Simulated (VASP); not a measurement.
Here is a VASP 6.6.1 calculation.

File INCAR:

```
SYSTEM = SiSe3
PREC = Accurate
ENCUT = 520
EDIFF = 1E-6
ISMEAR = 1
SIGMA = 0.2773
LREAL = .FALSE.
LASPH = .TRUE.
NELM = 80
ALGO = Normal
ISIF = 2
LWAVE = .FALSE.
LCHARG = .FALSE.
GGA = PE
NBANDS = 32
```

The input KPOINTS:

```
Automatic mesh
0
G
  4 4 3
  0 0 0
```

Contents of POSCAR:

```
SiSe3
1.0
    2.9008856695      5.0244813665      0.0000000000
   -2.9008856695      5.0244813665      0.0000000000
    0.0000000000      0.0000000000      8.8135795012
Si Se
2 6
Direct
    0.6666666667      0.6666666667      0.2500000000
    0.3333333333      0.3333333333      0.7500000000
    0.2828035064      1.0502927687      0.2500000000
   -0.0502927687      0.3330962751      0.7500000000
    0.6669037249      0.2828035064      0.2500000000
    0.7171964936     -0.0502927687      0.7500000000
    1.0502927687      0.6669037249      0.2500000000
    0.3330962751      0.7171964936      0.7500000000
```

Potentials or basis: VASP PAW PBE potentials, release 64 (Si, Se).

Launch:

```sh
$ cat potpaw_PBE.64/Si/POTCAR potpaw_PBE.64/Se/POTCAR > POTCAR
$ mpirun -np 1 vasp_std > vasp.out
```

Problem. Estimate the largest force.

Solution. 0.062 eV/Å.

Problem. Estimate the pressure.

Solution. 0.1 GPa.

Problem. What does it give for the band gap on the k mesh?

Solution. Zero (bands 22 and 23 overlap by 1.11 eV).

Stress tensor (GPa, compression positive):
```
0.15 0.00 0.00
0.00 0.15 0.00
0.00 0.00 0.01
```

Caveat: this functional lacks dispersion, which binds layers or chains, so the pressure and a relaxed spacing across them are unreliable.

Run time: the PBE single point behind this (8 atoms in its input) took 37 s of wall time on one MPI rank of Intel Xeon 6975P-C (Granite Rapids). The host was shared, so the time is rough.
